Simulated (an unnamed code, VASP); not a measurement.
**Two plane-wave programs on C**

```
C
1.0
     0.00000    2.13410    3.39788
     1.23278    0.00000    3.39788
     1.23278    2.13410    0.00000
C
2
Cartesian
  1.2328 0.8615 3.3979
  1.2328 3.4067 3.3979
```

Alike in both runs: task single point; functional PBE; dispersion D3(BJ); k mesh 16 × 16 × 16; occupations gaussian, width 0.03 eV; no spin polarisation.

```csv
,VASP,unnamed code
version,VASP 6.6.1,unnamed code
potentials or method,"VASP PAW PBE potentials, release 64 (C)","scalar-relativistic, plane waves, PAW"
plane-wave cutoff (eV),520,520
valence electrons in the cell,8,8
```

```csv
,VASP,unnamed code,unnamed code less VASP
gap on the k mesh at the Fermi level (eV),none,none,-
pressure (GPa),25.8,25.7,-0.09
"traceless stress, the component that is largest in VASP (GPa)",37.45,37.16,-0.288
rms of the force components (eV/Å),4.654,4.662,+0.0079
```

Atom by atom the forces differ by 0.008 eV/Å (rms over components). A gap of «none» marks a metal or a gap that the smearing closes.

Cost of the runs:

- unnamed code: 3.3 s of wall time on 1 thread of an AMD EPYC 9R45 (Zen 5), started by `dft run input.yaml --threads 1 --pin off --max-ram 2048MiB --backend cpu --events-out ev --progress --plain --runs-dir out`.

Each run was timed once on a shared host, so it is rough. A time includes anything else that the run computed. The unnamed code was a development build. These times show the scale of the cost.
